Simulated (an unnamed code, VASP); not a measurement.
# Two plane-wave programs on Ca

```
Ca
1.0
     3.85236    0.00000    0.00000
    -1.92618    3.33624    0.00000
     0.00000    0.00000   19.02587
Ca
6
Cartesian
  0.0000 0.0000 0.0000
  0.0000 2.2242 3.1710
  1.9262 1.1121 6.3420
  0.0000 0.0000 9.5129
  1.9262 1.1121 12.6839
  0.0000 2.2242 15.8549
```

Alike in both runs: task relaxation of cell and atoms; functional PBEsol; k mesh 12 × 12 × 3; occupations gaussian, width 0.1 eV; no spin polarisation.

```csv
,VASP,unnamed code
version,VASP 6.6.1,unnamed code
potentials or method,"VASP PAW PBE potentials, release 64 (Ca_sv)","scalar-relativistic, plane waves, PAW"
plane-wave cutoff (eV),600,420
valence electrons in the cell,60,60
```

```tsv
	VASP	unnamed code	unnamed code less VASP
gap on the k mesh at the Fermi level, each at its own relaxed structure (eV)	none	none	-
relaxed volume (Å³/atom)	40.64	40.61	-0.025
relaxed length of the cell vector where the two differ most in proportion (Å)	18.957	18.948	-0.0095
```

VASP's potentials were made for PBE, not for PBEsol. A gap of «none» marks a metal or a gap that the smearing closes.

Time and hardware:

|  | VASP | unnamed code |
| --- | --- | --- |
| wall time | not given | 18 s |
| run on | 1 core | 1 thread |
| processor | Intel Xeon 8259CL | AMD EPYC 9R45 (Zen 5) |
| launch command | `mpirun -np 1 vasp_std > vasp.out` | `dft run input.yaml --threads 1 --pin off --max-ram 2560MiB --backend cpu --events-out ev --progress --plain --runs-dir out` |

Each time is that of a single run on a shared host, so it is rough. The unnamed code's time covers its whole relaxation, of 4 steps. The unnamed code was a development build. These times show the scale of the cost.
